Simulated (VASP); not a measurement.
Crystal: NaI.

```
Na I
1.0
     0.00000    3.54319    3.54319
     3.54319    0.00000    3.54319
     3.54319    3.54319    0.00000
Na I
1 1
Cartesian
  0.0000 0.0000 0.0000
  1.7716 1.7716 1.7716
```

Base run:

- Program: VASP 6.6.1
- Functional: HSE06
- Potentials or basis: VASP PAW PBE potentials, release 64 (Na_pv, I)
- Cutoff: 520 eV
- k mesh: 4 × 4 × 4
- Occupations: gaussian, width 0.01 eV
- Spin: no spin polarisation

Its results: band gap on the k mesh 4.80 eV; pressure 0.2 GPa.

The run is repeated on the same cell with these changes: functional from HSE06 to PBE0. What comes out?

Band gap on the k mesh 5.52 eV; pressure 0.2 GPa.

Caveats: the structure was generated, so it needn't be the stable form of NaI; the PAW data sets were made with another functional, which shifts forces and pressure a little; spin-orbit coupling is left out, which moves the levels of the heavy elements.

Wall-clock times with 2 atoms in the input: PBE0 single point, 3.5 min; HSE06 single point, 4.1 min. They ran on one MPI rank of Intel Xeon 6975P-C (Granite Rapids). This isn't a like-for-like benchmark. The hosts were shared with other jobs, which can slow a run.
